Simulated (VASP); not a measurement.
# FePt (P4/mmm) in VASP: settings compared, part 2 of 2

VASP 6.6.1. Earlier steps stand in the parts before.

**4. Single point, HF, collinear spin, ferromagnetic start**

This run uses another cell than the first one, of 15.85 Å³/atom.

Contents of POSCAR:

```
FePt
1.0
    2.8940846265      0.0000000000      0.0000000000
    0.0000000000      2.8940846265      0.0000000000
    0.0000000000      0.0000000000      3.7858078612
Pt Fe
1 1
Direct
    0.5000000000      0.5000000000      0.5000000000
    0.0000000000      0.0000000000      0.0000000000
```

Contents of INCAR.step1:

```
ALGO     = Normal         # electronic algorithm
EDIFF    = 1E-5           # SCF threshold, eV
ENCUT    = 520            # plane-wave cutoff, eV
GGA      = PE             # functional
ISIF     = 2              # what is computed and relaxed
ISMEAR   = -1             # smearing method
ISPIN    = 2              # spin polarisation
LASPH    = T              # aspherical terms in the spheres
LCHARG   = F              # write CHGCAR
LMAXMIX  = 4              # l up to which the mixer works
LORBIT   = 11             # projections on sites
LREAL    = F              # projectors in reciprocal space
LWAVE    = T              # write WAVECAR
MAGMOM   = 0 3            # initial moments
NBANDS   = 20             # bands
NELM     = 150            # most SCF steps
PREC     = Accurate       # precision mode
SIGMA    = 0.05           # smearing width, eV
```

Contents of INCAR.step2:

```
AEXX     = 1.0            # exact-exchange fraction
AGGAC    = 0.0          
ALDAC    = 0.0          
ALGO     = Normal         # electronic algorithm
EDIFF    = 1E-6           # SCF threshold, eV
ENCUT    = 520            # plane-wave cutoff, eV
GGA      = PE             # functional
ISIF     = 2              # what is computed and relaxed
ISMEAR   = -1             # smearing method
ISPIN    = 2              # spin polarisation
ISTART   = 1            
LASPH    = T              # aspherical terms in the spheres
LCHARG   = F              # write CHGCAR
LHFCALC  = T              # exact exchange
LMAXMIX  = 4              # l up to which the mixer works
LORBIT   = 11             # projections on sites
LREAL    = F              # projectors in reciprocal space
LWAVE    = F              # write WAVECAR
MAGMOM   = 0 3            # initial moments
NBANDS   = 20             # bands
NELM     = 150            # most SCF steps
PREC     = Accurate       # precision mode
PRECFOCK = Normal       
SIGMA    = 0.05           # smearing width, eV
```

Contents of KPOINTS:

```
k-points
0
Gamma
  5 5 4
```

Potentials or basis: VASP PAW PBE potentials, release 64 (Pt, Fe).

Run with:

```console
> cat potpaw_PBE.64/Pt/POTCAR potpaw_PBE.64/Fe/POTCAR > POTCAR
> cp INCAR.step1 INCAR
> mpirun -np 1 vasp_std > vasp.out
> cp INCAR.step2 INCAR
> mpirun -np 1 vasp_std > vasp.out
```

OUTCAR:

```text
AEXX = 1.0
   EDIFF = 1E-6
   ENCUT = 520
   GGA = PE
   ISIF = 2
   ISMEAR = -1
   ISPIN = 2
   ISTART = 1
   LASPH = T
   LHFCALC = T
   LORBIT = 11
   LREAL = F
   NELM = 150
   PREC = Accurate
   PRECFOCK = Normal

 ion  position               nearest neighbor table
   1  0.500  0.500  0.500-   2 2.79   2 2.79   2 2.79   2 2.79   2 2.79   2 2.79   2 2.79   2 2.79

   2  0.000  0.000  0.000-   1 2.79   1 2.79   1 2.79   1 2.79   1 2.79   1 2.79   1 2.79   1 2.79

  LATTYP: Found a simple tetragonal cell.
 ALAT       =     2.8940846265
 C/A-ratio  =     1.3081192673

  Lattice vectors:

 A1 = (   2.8940846265,   0.0000000000,   0.0000000000)
 A2 = (   0.0000000000,   2.8940846265,   0.0000000000)
 A3 = (   0.0000000000,   0.0000000000,   3.7858078612)

Analysis of symmetry for initial positions (statically):
=====================================================================
 Subroutine PRICEL returns:
 Original cell was already a primitive cell.

 Routine SETGRP: Setting up the symmetry group for a
[... 615 lines left out ...]
      5       2.3491      1.00000
      6       2.9143      1.00000
[... 403 lines left out ...]
     19      36.7367      0.00000
     20      38.8877      0.00000

------------------------ aborting loop because EDIFF is reached ----------------------------------------

  FORCE on cell =-STRESS in cart. coord.  units (eV):
  Direction    XX          YY          ZZ          XY          YZ          ZX
  --------------------------------------------------------------------------------------
  -------------------------------------------------------------------------------------
  Total       -0.1730721     -0.1730721     -0.9361659      0.0000000     -0.0000000      0.0000000
  in kB       -8.7449368     -8.7449368    -47.3023142      0.0000000     -0.0000000      0.0000000
  external PRESSURE =     -21.5973959 kB  Pullay stress =       0.0000000 kB

 VOLUME and BASIS-vectors are now :
 -----------------------------------------------------------------------------
  energy-cutoff  :      520.00
  volume of cell :       31.71
      direct lattice vectors                 reciprocal lattice vectors
     2.894084627  0.000000000  0.000000000     0.345532398  0.000000000  0.000000000
     0.000000000  2.894084627  0.000000000     0.000000000  0.345532398  0.000000000
     0.000000000  0.000000000  3.785807861     0.000000000  0.000000000  0.264144414

 POSITION                                       TOTAL-FORCE (eV/Angst)
 -----------------------------------------------------------------------------------
      1.44704      1.44704      1.89290         0.000000      0.000000      0.000000
      0.00000      0.00000      0.00000         0.000000      0.000000      0.000000
 -----------------------------------------------------------------------------------
    total drift:                                0.000000      0.000000     -0.000000

  FREE ENERGIE OF THE ION-ELECTRON SYSTEM (eV)
  ---------------------------------------------------
  free  energy   TOTEN  =       -40.5569248959 eV

  energy  without entropy=      -40.5546743529  energy(sigma->0) =      -40.55579962

 total charge

# of ion       s       p       d       tot
------------------------------------------
    1        0.813   0.611   8.312   9.736
    2        0.463   0.509   5.474   6.446
--------------------------------------------------
tot          1.276   1.120  13.786  16.182

 magnetization (x)

# of ion       s       p       d       tot
------------------------------------------
    1       -0.069  -0.180   0.480   0.232
    2        0.002  -0.075   4.258   4.185
--------------------------------------------------
tot         -0.067  -0.255   4.738   4.417
```

It took 2.1 h on 1 thread of Intel Xeon Platinum 8259CL at 2.50GHz (Skylake/Cascade Lake), shared host; peak memory 0.19 GiB.

What came out:

* Free energy: -40.5569 eV
* Pressure: -2.2 GPa
* Net moment: 4.26 μB per cell
* Site moments: Pt +0.23; Fe +4.18 μB
* Valence electrons inside the program's atomic spheres: Pt 9.74; Fe 6.45

Caveat: the k points lie up to 0.43 Å⁻¹ apart; the PAW data sets were made with another functional, which shifts forces and pressure a little; spin-orbit coupling is left out, which moves the levels of the heavy elements.

**5. Single point, RPBE+D4, collinear spin, ferromagnetic start**

This run uses another cell than the first one, of 13.62 Å³/atom.

Contents of INCAR:

```
SYSTEM = FePt
ALGO = Normal
EDIFF = 1E-6
ENCUT = 520
GGA = RP
ISIF = 2
ISMEAR = -1
ISPIN = 2
IVDW = 13
LASPH = .TRUE.
LCHARG = .TRUE.
LELF = .TRUE.
LMAXMIX = 4
LORBIT = 11
LREAL = .FALSE.
LVHAR = .TRUE.
LWAVE = .FALSE.
MAGMOM = 0 3
NBANDS = 20
NELM = 150
PREC = Accurate
SIGMA = 0.05
```

Contents of KPOINTS:

```
k-points
0
G
  10 10 7
  0 0 0
```

Contents of POSCAR:

```
FePt
1.0
    2.7110538299      0.0000000000      0.0000000000
    0.0000000000      2.7110538299      0.0000000000
    0.0000000000      0.0000000000      3.7071006267
Pt Fe
1 1
Direct
    0.5000000000      0.5000000000      0.5000000000
    0.0000000000      0.0000000000      0.0000000000
```

Run with:

```console
> cat potpaw_PBE.64/Pt/POTCAR potpaw_PBE.64/Fe/POTCAR > POTCAR
> mpirun -np 1 vasp_std > vasp.out
```

Run time: 38 s. Hardware: 1 thread of Intel Xeon 6975P-C (Granite Rapids), shared host; peak memory 0.19 GiB.

The run converged. Its results:

```
Free energy                                           : -15.7434 eV
Pressure                                              : -0.5 GPa
Net moment                                            : 3.28 μB per cell
Site moments                                          : Pt +0.33; Fe +2.92 μB
Valence electrons inside the program's atomic spheres : Pt 9.48; Fe 7.00
Dispersion energy per atom                            : -1.021 eV
```

Stress tensor (GPa, compression positive):
```
-0.58  0.00  0.00
 0.00 -0.58  0.00
 0.00  0.00 -0.45
```

Levels at points of the mesh, in eV from the Fermi level:
Spin up:
| k point | band 9 | band 10 | band 11 | band 12 | band 13 | band 14 |
| --- | --- | --- | --- | --- | --- | --- |
| (0.00, 0.00, 0.00) | -0.56 | -0.44 | -0.44 | 2.27 | 9.88 | 11.76 |
| (0.50, 0.00, 0.00) | -2.23 | -1.68 | 0.12 | 2.06 | 10.50 | 10.61 |
| (0.50, 0.50, 0.00) | -0.53 | 0.55 | 1.62 | 1.62 | 7.71 | 10.20 |
Spin down:
```tsv
k point	band 4	band 5	band 6	band 7	band 8	band 9	band 10	band 11	band 12	band 13
(0.00, 0.00, 0.00)	-2.43	-2.43	-0.84	-0.79	0.60	1.69	1.69	1.73	2.43	10.74
(0.50, 0.00, 0.00)	-3.54	-2.53	-1.42	-1.23	-0.92	0.55	0.69	2.41	2.60	11.28
(0.50, 0.50, 0.00)	-4.87	0.96	1.27	1.69	1.71	1.71	1.73	1.76	1.76	8.54
```

Caveat: the dispersion term is far too large for a dense solid, which distorts pressure and volume; the PAW data sets were made with another functional, which shifts forces and pressure a little; spin-orbit coupling is left out, which moves the levels of the heavy elements.

**6. Relaxation of cell and atoms, RPBE+D4, collinear spin, ferromagnetic start**

Contents of INCAR:

```
SYSTEM = FePt
  ALGO = Normal
  EDIFF = 1E-6
  EDIFFG = -0.01
  ENCUT = 600
  GGA = RP
  IBRION = 2
  ISIF = 3
  ISMEAR = -1
  ISPIN = 2
  IVDW = 13
  LASPH = .True.
  LCHARG = .False.
  LMAXMIX = 4
  LORBIT = 11
  LREAL = .False.
  LWAVE = .False.
  MAGMOM = 0 3
  NELM = 150
  NSW = 60
  PREC = Accurate
  SIGMA = 0.05
```

Contents of KPOINTS:

```
k-points
0
Gamma
  10 10 7
  0 0 0
```

Contents of POSCAR:

```
FePt
1.0
    2.7235000000      0.0000000000      0.0000000000
    0.0000000000      2.7235000000      0.0000000000
    0.0000000000      0.0000000000      3.7200000000
Pt Fe
1 1
Direct
    0.5000000000      0.5000000000      0.5000000000
    0.0000000000      0.0000000000      0.0000000000
```

Potentials or basis: VASP PAW PBE potentials, release 64 (Pt, Fe).

Run with:

```console
> cat potpaw_PBE.64/Pt/POTCAR potpaw_PBE.64/Fe/POTCAR > POTCAR
> mpirun -np 1 vasp_std > vasp.out
```

Run time: 1.7 min. Hardware: 1 thread of Intel Xeon 6975P-C (Granite Rapids), shared host; peak memory 0.22 GiB.

The run converged. Its results:

```
Free energy                                           : -15.7435 eV
Relaxed volume                                        : 13.60 Å³/atom
Relaxed cell                                          : a = 2.709 Å, b = 2.709 Å, c = 3.705 Å, α = 90.00°, β = 90.00°, γ = 90.00°
Space group after relaxing (to 0.1 Å)                 : P4/mmm (No. 123)
Energy gained by relaxing                             : 2.0 meV/atom
Ionic steps                                           : 5
Pressure after relaxing                               : 0.0 GPa
Net moment                                            : 3.27 μB per cell
Site moments                                          : Pt +0.33; Fe +2.92 μB
Valence electrons inside the program's atomic spheres : Pt 9.48; Fe 7.00
Dispersion energy per atom                            : -1.023 eV
```

Stress tensor (GPa, compression positive):
```
-0.09  0.00  0.00
 0.00 -0.09  0.00
 0.00  0.00  0.04
```

The path:
```
step  energy change (eV)  largest force (eV/Å)  pressure (GPa)  volume (Å³)
   1              0.0000                0.0000           -3.08        27.59
   2              0.0066                0.0000            5.54        26.55
   3             -0.0040                0.0000            0.01        27.18
   4             -0.0040                0.0000           -0.09        27.19
   5             -0.0041                0.0000           -0.05        27.19
```

Final structure:
```cif
data_structure
_symmetry_space_group_name_H-M 'P 1'
_symmetry_Int_Tables_number 1
_cell_length_a 2.7091
_cell_length_b 2.7091
_cell_length_c 3.7048
_cell_angle_alpha 90.000
_cell_angle_beta 90.000
_cell_angle_gamma 90.000
_cell_volume 27.19
loop_
_atom_site_label
_atom_site_type_symbol
_atom_site_fract_x
_atom_site_fract_y
_atom_site_fract_z
_atom_site_occupancy
Pt1 Pt 0.50000 0.50000 0.50000 1
Fe1 Fe 0.00000 0.00000 0.00000 1
```

Levels at points of the mesh, in eV from the Fermi level:
Spin up:
| k point | band 8 | band 9 | band 10 | band 11 | band 12 | band 13 | band 14 | band 15 |
| --- | --- | --- | --- | --- | --- | --- | --- | --- |
| (0.00, 0.00, 0.00) | -2.01 | -0.56 | -0.43 | -0.43 | 2.27 | 9.90 | 11.78 | 11.78 |
| (0.50, 0.00, 0.00) | -2.61 | -2.22 | -1.68 | 0.12 | 2.07 | 10.51 | 10.63 | 12.70 |
| (0.50, 0.50, 0.00) | -0.52 | -0.52 | 0.56 | 1.62 | 1.62 | 7.73 | 10.22 | 10.95 |
Spin down:
| k point | band 5 | band 6 | band 7 | band 8 | band 9 | band 10 | band 11 | band 12 |
| --- | --- | --- | --- | --- | --- | --- | --- | --- |
| (0.00, 0.00, 0.00) | -2.43 | -0.85 | -0.79 | 0.60 | 1.69 | 1.69 | 1.74 | 2.43 |
| (0.50, 0.00, 0.00) | -2.53 | -1.42 | -1.23 | -0.93 | 0.55 | 0.69 | 2.41 | 2.60 |
| (0.50, 0.50, 0.00) | 0.96 | 1.27 | 1.69 | 1.72 | 1.72 | 1.73 | 1.76 | 1.76 |

Caveat: the dispersion term is far too large for a dense solid, which distorts pressure and volume; the PAW data sets were made with another functional, which shifts forces and pressure a little; spin-orbit coupling is left out, which moves the levels of the heavy elements.

**7. Overview**

| task | level | potentials or basis | fixed moment (μB) | cell | k mesh | cutoff (eV) | smearing | grid for exact exchange (PRECFOCK) | share of exact exchange | gap on the mesh (eV) | pressure (GPa) | moment (μB) |
| --- | --- | --- | --- | --- | --- | --- | --- | --- | --- | --- | --- | --- |
| single point | LDA | VASP PAW LDA potentials, release 64 (Pt_sv_GW, Fe_sv) | - | a = 2.724, b = 2.724, c = 3.720 Å, 2 atoms | 10 × 10 × 7 | 690 | gaussian 0.05 eV | - | - | none | -13.3 | 3.20 |
| single point | PBE | VASP PAW PBE potentials, release 64 (Pt_sv_GW, Fe_sv) | 3.0 | a = 2.724, b = 2.724, c = 3.720 Å, 2 atoms | 8 × 8 × 6 | 690 | fermi-dirac 0.05 eV | - | - | - | 0.3 | 3.00 |
| single point | HF | VASP PAW PBE potentials, release 64 (Pt, Fe) | - | a = 2.894, b = 2.894, c = 3.786 Å, 2 atoms | 5 × 5 × 4 | 520 | fermi-dirac 0.05 eV | Normal | 1 | none | -2.2 | 4.26 |
| single point | RPBE+D4 | VASP PAW PBE potentials, release 64 (Pt, Fe) | - | a = 2.711, b = 2.711, c = 3.707 Å, 2 atoms | 10 × 10 × 7 | 520 | fermi-dirac 0.05 eV | - | - | none | -0.5 | 3.28 |
| relaxation of cell and atoms | RPBE+D4 | VASP PAW PBE potentials, release 64 (Pt, Fe) | - | relaxed from a = 2.724, b = 2.724, c = 3.720 Å, 2 atoms | 10 × 10 × 7 | 600 | fermi-dirac 0.05 eV | - | - | none | 0.0 | 3.27 |

Alike in all rows: spin collinear, ferromagnetic start.

Caveats: some runs use coarse meshes; spin-orbit coupling is left out, which moves the levels of the heavy elements; the PAW data sets were made with another functional, which shifts forces and pressure a little (at least some runs); the dispersion term is far too large for a dense solid, which distorts pressure and volume (at least some runs); the cell stands under tension (at least some runs); the total moment is fixed, so each spin has its own Fermi level and the state may be an excited one (at least some runs).

Absolute energies hang on the potentials; compare differences alone.
